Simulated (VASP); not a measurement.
Mg, 5 atoms in the cell. The cell holds a slab with vacuum, 5 atoms: a = 3.137 Å, b = 3.137 Å, c = 26.158 Å, α = 90.00°, β = 90.00°, γ = 120.00°. 

```yaml
Program: VASP 6.6.1
Task: single point
Functional: LDA
Potentials_or_basis: VASP PAW LDA potentials, release 64 (Mg)
Cutoff: 520 eV
k_mesh: 13 × 13 × 1
Occupations: fermi-dirac, width 0.1 eV
Spin: no spin polarisation
Dipole_correction: yes
Further_INCAR_settings: ALGO = Normal; EDIFF = 1e-06; NBANDS = 13; NELMDL = -8
```

Potentials or basis: VASP PAW LDA potentials, release 64 (Mg).

The run is started by

```bash
$ cat potpaw_LDA.64/Mg/POTCAR > POTCAR
$ mpirun -np 1 vasp_std > vasp.out
```

Hardware: 1 thread of Intel Xeon 8481C (shared host).

Question: Estimate the wall time of this run.

Answer: Wall time 83 s on 1 thread of Intel Xeon 8481C, on a shared host, peak memory 0.26 GiB. Counts: scf iterations 23, k points 21.
